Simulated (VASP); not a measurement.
# VN (Fm-3m) in VASP: a series of runs

The runs below take VN through single point, relaxation of cell and atoms, with PBE.

Everything below comes from runs of VASP 6.6.1. Logs are shortened: lines on timing, memory, paths and dates and some standing lists are left out, and cuts for length are marked.

## Step 1: The cell of the first run

Symmetry: Fm-3m, No. 225, cubic system. The conventional cell has a = 4.116 Å, b = 4.116 Å, c = 4.116 Å, α = 90.00°, β = 90.00°, γ = 90.00°. Within 2.7 Å of V (site symmetry m-3m) lie 6 N at 2.06 Å. N (site symmetry m-3m) has 6 V at 2.06 Å within 2.7 Å.

## Step 2: Single point, PBE

Contents of INCAR:

```
SYSTEM = VN
PREC     = Accurate       ! precision mode
ENCUT    = 600            ! plane-wave cutoff, eV
EDIFF    = 1E-6           ! SCF threshold, eV
ISMEAR   = 0              ! smearing method
SIGMA    = 0.1            ! smearing width, eV
LREAL    = .FALSE.        ! projectors in reciprocal space
LASPH    = .TRUE.         ! aspherical terms in the spheres
NELM     = 120            ! most SCF steps
ALGO     = Normal         ! electronic algorithm
ISIF     = 2              ! what is computed and relaxed
LWAVE    = .FALSE.        ! write WAVECAR
LCHARG   = .TRUE.         ! write CHGCAR
GGA      = PE             ! functional
LELF     = .TRUE.         ! ELF
LVHAR    = .TRUE.       
NBANDS   = 16             ! bands
GGA_COMPAT= .FALSE.
```

Contents of KPOINTS:

```
Automatic mesh
0
G
  8 8 8
  0 0 0
```

Contents of POSCAR:

```
VN
1.0
    0.0000000000      2.0580419309      2.0580419309
    2.0580419309      0.0000000000      2.0580419309
    2.0580419309      2.0580419309      0.0000000000
V N
1 1
Direct
    0.5000000000      0.5000000000      0.5000000000
    0.0000000000      0.0000000000      0.0000000000
```

Potentials or basis: VASP PAW PBE potentials, release 64 (V_sv, N).

Run with:

```sh
cat potpaw_PBE.64/V_sv/POTCAR potpaw_PBE.64/N/POTCAR > POTCAR
mpirun -np 1 vasp_std > vasp.out
```

OUTCAR:

```text
SYSTEM = VN
   PREC = Accurate
   ENCUT = 600
   EDIFF = 1E-6
   ISMEAR = 0
   LREAL = .FALSE.
   LASPH = .TRUE.
   NELM = 120
   ISIF = 2
   GGA = PE

 ion  position               nearest neighbor table
   1  0.500  0.500  0.500-   2 2.06   2 2.06   2 2.06   2 2.06   2 2.06   2 2.06
   2  0.000  0.000  0.000-   1 2.06   1 2.06   1 2.06   1 2.06   1 2.06   1 2.06

  LATTYP: Found a face centered cubic cell.
 ALAT       =     4.1160838618

  Lattice vectors:

 A1 = (   0.0000000000,   2.0580419309,   2.0580419309)
 A2 = (   2.0580419309,   0.0000000000,   2.0580419309)
 A3 = (   2.0580419309,   2.0580419309,   0.0000000000)

Analysis of symmetry for initial positions (statically):
=====================================================================
 Subroutine PRICEL returns:
 Original cell was already a primitive cell.

 Routine SETGRP: Setting up the symmetry group for a
 face centered cubic supercell.

 Subroutine GETGRP returns: Found 48 space group operations
 (whereof 48 operations were pure point group operations)
 out of a pool of 48 trial point group operations.

The static configuration has the point symmetry O_h .

Analysis of symmetry for dynamics (positions and initial velocities):
=====================================================================
 Subroutine PRICEL returns:
 Original cell was already a primitive cell.

 Routine SETGRP: Setting up the symmetry group for a
 face centered cubic supercell.

 Subroutine GETGRP returns: Found 48 space group operations
 (whereof 48 operations were pure point group operations)
 out of a pool of 48 trial point group operations.

The dynamic configuration has the point symmetry O_h .

 Subroutine INISYM returns: Found 48 space group operations
 (whereof 48 operations are pure point group operations),
 and found     1 'primitive' translations

----------------------------------------------------------------------------------------

                                     Primitive cell

  volume of cell :      17.4338

  direct lattice vectors                    reciprocal lattice vectors
     0.000000000  2.058041931  2.058041931    -0.242949375  0.242949375  0.242949375
     2.058041931  0.000000000  2.058041931     0.242949375 -0.242949375  0.242949375
     2.058041931  2.058041931  0.000000000     0.242949375  0.242949375 -0.242949375

  length of vectors
     2.910510811  2.910510811  2.910510811     0.420800660  0.420800660  0.420800660

  position of ions in fractional coordinates (direct lattice)
     0.500000000  0.500000000  0.500000000
     0.000000000  0.000000000  0.000000000

  ion indices of the primitive-cell ions
   primitive index   ion index
                 1           1
                 2           2

----------------------------------------------------------------------------------------

 KPOINTS: Automatic mesh

Automatic generation of k-mesh.
 Grid dimensions read from file:
 generate k-points for:    8    8    8

 Generating k-lattice:

  Cartesian coordinates                     Fractional coordinates (reciprocal lattice)
    -0.030368672  0.030368672  0.030368672     0.125000000  0.000000000  0.000000000
     0.030368672 -0.030368672  0.030368672     0.000000000  0.125000000  0.000000000
     0.030368672  0.030368672 -0.030368672     0.000000000  0.000000000  0.125000000

  Length of vectors
     0.052600083  0.052600083  0.052600083

  Shift w.r.t. Gamma in fractional coordinates (k-lattice)
     0.000000000  0.000000000  0.000000000

 Subroutine IBZKPT returns following result:
 ===========================================

 Found     29 irreducible k-points:

 Following reciprocal coordinates:
            Coordinates               Weight
  0.000000  0.000000  0.000000      1.000000
  0.125000  0.000000  0.000000      8.000000
  0.250000  0.000000  0.000000      8.000000
  0.375000  0.000000  0.000000      8.000000
  0.500000  0.000000  0.000000      4.000000
  0.125000  0.125000  0.000000      6.000000
[... 16 lines left out ...]
  0.500000  0.250000  0.125000     48.000000
 -0.375000  0.250000  0.125000     24.000000
 [... further k-points ...]
   k-points           NKPTS =     29   k-points in BZ     NKDIM =     29   number of bands    NBANDS=     16
   number of dos      NEDOS =    301   number of ions     NIONS =      2
   total plane-waves  NPLWV =  13824
   dimension x,y,z NGX =    24 NGY =   24 NGZ =   24
   dimension x,y,z NGXF=    48 NGYF=   48 NGZF=   48
   ions per type =               1   1
   NGX,Y,Z   is equivalent  to a cutoff of  13.71, 13.71, 13.71 a.u.
   NGXF,Y,Z  is equivalent  to a cutoff of  27.42, 27.42, 27.42 a.u.
 SYSTEM =  VN
   PREC   = accura    normal or accurate (medium, high low for compatibility)
   ISTART =      0    job   : 0-new  1-cont  2-samecut
   ICHARG =      2    charge: 1-file 2-atom 10-const
   ISPIN  =      1    spin polarized calculation?
   LNONCOLLINEAR =      F non collinear calculations
   LSORBIT =      F    spin-orbit coupling
   LASPH  =      T    aspherical Exc in radial PAW
   ENCUT  =  600.0 eV  44.10 Ry    6.64 a.u.   5.81  5.81  5.81*2*pi/ulx,y,z
   NELM   =    120;   NELMIN=  2; NELMDL= -5     # of ELM steps
   EDIFF  = 0.1E-05   stopping-criterion for ELM
   LREAL  =      F    real-space projection
   EDIFFG = 0.1E-04   stopping-criterion for IOM
   NSW    =      0    number of steps for IOM
   IBRION =     -1    ionic relax: 0-MD 1-quasi-New 2-CG
   NFREE  =      0    steps in history (QN), initial steepest desc. (CG)
   ISIF   =      2    stress and relaxation
   ISYM   =      2    0-nonsym 1-usesym 2-fastsym
   POTIM  = 0.5000    time-step for ionic-motion
   TEBEG  =    0.0;   TEEND  =   0.0 temperature during run
   PSTRESS=    0.0 pullay stress
   NELECT =      18.0000    total number of electrons
   NUPDOWN=      -1.0000    fix difference up-down
   EMIN   =  10.00;   EMAX   =-10.00  energy-range for DOS
   EFERMI =   0.00;   METHOD = LEGACY
   ISMEAR =     0;   SIGMA  =   0.10  broadening in eV -4-tet -1-fermi 0-gaus
   EFERMI_NEDOS =   21; number of points for ismear=-14 and -15
   IALGO  =     38    algorithm
   IMIX   =      4    mixing-type and parameters
     AMIX     =   0.40;   BMIX     =  1.00
     AMIX_MAG =   1.60;   BMIX_MAG =  1.00
  volume/ion in A,a.u.               =       8.72        58.82
  Fermi-wavevector in a.u.,A,eV,Ry     =   1.654632  3.126801 37.250131  2.737807
  Thomas-Fermi vector in A             =   2.742866
   LORBIT       =      0    0 simple, 1 ext, 2 COOP (PROOUT), +10 PAW based schemes
   GGA     = PE    functional components
   LHFCALC =     F    Hartree Fock is set to
   AEXX    =    0.0000 exact exchange contribution
   IVDW    =     0    specifies the selected vdW correction
   LEPSILON=     F    determine dielectric tensor
   LRPA    =     F    only Hartree local field effects (RPA)
 non-spin polarized calculation
 Gauss-broadening in eV      SIGMA  =   0.10
  energy-cutoff  :      600.00
  volume of cell :       17.43
 maximum number of plane-waves:       604
   NGX = 11   NGY = 11   NGZ = 11

 number of electron      18.0000005 magnetization

 Free energy of the ion-electron system (eV)
  ---------------------------------------------------
  ext. energy  EPLUGINS =         0.00000000
  ---------------------------------------------------
  free energy    TOTEN  =       -19.30468906 eV

  energy without entropy =      -19.29187580  energy(sigma->0) =      -19.29828243

 E-fermi :  12.0681     XC(G=0): -13.6270

 val. band max:       12.0284279453   @ k =   0.2500   0.0000   0.0000
 cond. band min:      12.0836562800   @ k =  -0.3750   0.2500   0.0000
 fundamental gap:      0.0552283348
 Fermi energy:        12.0681343199

 k-point     1 :       0.0000    0.0000    0.0000
  band No.  band energies     occupation
      1     -53.4069      2.00000
      2     -27.0388      2.00000
      3     -27.0388      2.00000
      4     -27.0388      2.00000
      5      -5.9711      2.00000
      6       9.7927      2.00000
[... 8 lines left out ...]
     15      26.0646      0.00000
     16      31.9358      0.00000

 k-point     2 :       0.1250    0.0000    0.0000
  band No.  band energies     occupation
      1     -53.3960      2.00000
      2     -27.1142      2.00000
      3     -27.0459      2.00000
      4     -27.0459      2.00000
      5      -5.6557      2.00000
      6       8.1771      2.00000
[... 8 lines left out ...]
     15      25.8856      0.00000
     16      31.5099      0.00000

 k-point     3 :       0.2500    0.0000    0.0000
  band No.  band energies     occupation
      1     -53.3697      2.00000
      2     -27.2927      2.00000
      3     -27.0625      2.00000
      4     -27.0625      2.00000
      5      -4.8130      2.00000
      6       5.9039      2.00000
[... 8 lines left out ...]
     15      25.1469      0.00000
     16      29.8008      0.00000

 k-point     4 :       0.3750    0.0000    0.0000
  band No.  band energies     occupation
      1     -53.3432      2.00000
      2     -27.4667      2.00000
      3     -27.0792      2.00000
      4     -27.0792      2.00000
      5      -3.7769      2.00000
      6       3.9504      2.00000
[... 8 lines left out ...]
     15      25.6026      0.00000
     16      27.7320      0.00000
[... 324 lines left out ...]
 k-point    22 :       0.3750    0.2500    0.1250
  band No.  band energies     occupation
      1     -53.3502      2.00000
      2     -27.3269      2.00000
      3     -27.1526      2.00000
      4     -27.0889      2.00000
      5      -4.3899      2.00000
      6       5.0346      2.00000
[... 8 lines left out ...]
     15      24.9965      0.00000
     16      27.3156      0.00000

 k-point    23 :       0.5000    0.2500    0.1250
  band No.  band energies     occupation
      1     -53.3289      2.00000
      2     -27.4187      2.00000
      3     -27.1991      2.00000
      4     -27.1133      2.00000
      5      -3.7618      2.00000
      6       4.3719      2.00000
[... 8 lines left out ...]
     15      24.7555      0.00000
     16      26.1582      0.00000

 k-point    24 :      -0.3750    0.2500    0.1250
  band No.  band energies     occupation
      1     -53.3201      2.00000
      2     -27.4586      2.00000
      3     -27.2112      2.00000
      4     -27.1282      2.00000
      5      -3.4780      2.00000
      6       4.0889      2.00000
[... 8 lines left out ...]
     15      25.0860      0.00000
     16      25.9347      0.00000

 [... further k-points ...]

------------------------ aborting loop because EDIFF is reached ----------------------------------------

  FORCE on cell =-STRESS in cart. coord.  units (eV):
  Direction    XX          YY          ZZ          XY          YZ          ZX
  --------------------------------------------------------------------------------------
  -------------------------------------------------------------------------------------
  Total        0.0773667      0.0773667      0.0773667      0.0000000      0.0000000     -0.0000000
  in kB        7.1100380      7.1100380      7.1100380      0.0000000      0.0000000     -0.0000000
  external PRESSURE =       7.1100380 kB  Pullay stress =       0.0000000 kB

 VOLUME and BASIS-vectors are now :
 -----------------------------------------------------------------------------
  energy-cutoff  :      600.00
  volume of cell :       17.43
      direct lattice vectors                 reciprocal lattice vectors
     0.000000000  2.058041931  2.058041931    -0.242949375  0.242949375  0.242949375
     2.058041931  0.000000000  2.058041931     0.242949375 -0.242949375  0.242949375
     2.058041931  2.058041931  0.000000000     0.242949375  0.242949375 -0.242949375

 POSITION                                       TOTAL-FORCE (eV/Angst)
 -----------------------------------------------------------------------------------
      2.05804      2.05804      2.05804        -0.000000      0.000000      0.000000
      0.00000      0.00000      0.00000         0.000000     -0.000000     -0.000000
 -----------------------------------------------------------------------------------
    total drift:                                0.000000     -0.000000      0.000000

  FREE ENERGIE OF THE ION-ELECTRON SYSTEM (eV)
  ---------------------------------------------------
  free  energy   TOTEN  =       -19.3046890565 eV

  energy  without entropy=      -19.2918757981  energy(sigma->0) =      -19.29828243
```

Run time: 4.4 s. Hardware: 1 thread of Intel Xeon 6975P-C (Granite Rapids), shared host; peak memory 0.14 GiB.

Results:

* Free energy: -19.3047 eV
* Pressure: 0.7 GPa
* Band gap on the k mesh: zero (band 9 reaches 12.62 eV, above the bottom of band 10 at 10.48 eV)

Caveat: the run has no spin polarisation.

## Step 3: Single point, PBE

This run uses another cell than the first one, of 9.16 Å³/atom, 1.050 times its volume.

Contents of INCAR:

```
SYSTEM = VN
ALGO = Normal
EDIFF = 1E-6
ENCUT = 600
GGA = PE
GGA_COMPAT = .False.
ISIF = 2
ISMEAR = 0
LASPH = .True.
LCHARG = .True.
LELF = .True.
LREAL = .False.
LVHAR = .True.
LWAVE = .False.
NBANDS = 16
NELM = 120
PREC = Accurate
SIGMA = 0.1
```

Contents of KPOINTS:

```
k-points
0
Gamma
  8 8 8
  0 0 0
```

Contents of POSCAR:

```
VN
1.0
    0.0000000000      2.0920707581      2.0920707581
    2.0920707581      0.0000000000      2.0920707581
    2.0920707581      2.0920707581      0.0000000000
V N
1 1
Direct
    0.5000000000      0.5000000000      0.5000000000
    0.0000000000      0.0000000000      0.0000000000
```

Potentials or basis: VASP PAW PBE potentials, release 64 (V_sv, N).

Run with:

```sh
cat potpaw_PBE.64/V_sv/POTCAR potpaw_PBE.64/N/POTCAR > POTCAR
mpirun -np 1 vasp_std > vasp.out
```

It took 4.1 s on 1 thread of Intel Xeon 6975P-C (Granite Rapids), shared host; peak memory 0.14 GiB.

Results (log left out):

```yaml
Free_energy: -19.2704 eV
Pressure: -13.4 GPa
Band_gap_on_the_k_mesh: zero (band 9 reaches 11.83 eV, above the bottom of band 10 at 9.86 eV)
```

Levels at points of the mesh, in eV from the Fermi level:
```tsv
k point	band 5	band 6	band 7	band 8	band 9	band 10	band 11	band 12	band 13	band 14
(0.00, 0.00, 0.00)	-17.64	-2.16	-2.16	-2.16	-1.46	-1.46	-1.46	-0.47	-0.47	5.44
(0.50, 0.00, 0.00)	-15.12	-8.57	-5.82	-5.82	0.51	0.51	1.32	4.67	4.67	6.04
(0.50, 0.50, 0.00)	-15.90	-6.49	-3.60	-3.56	-3.56	0.43	1.08	1.08	2.39	9.82
```

Caveat: the run has no spin polarisation. With open d or f shells a metallic result of PBE can be an artefact of self-interaction; +U or a hybrid may open a gap.

[end of part 1 of 2]
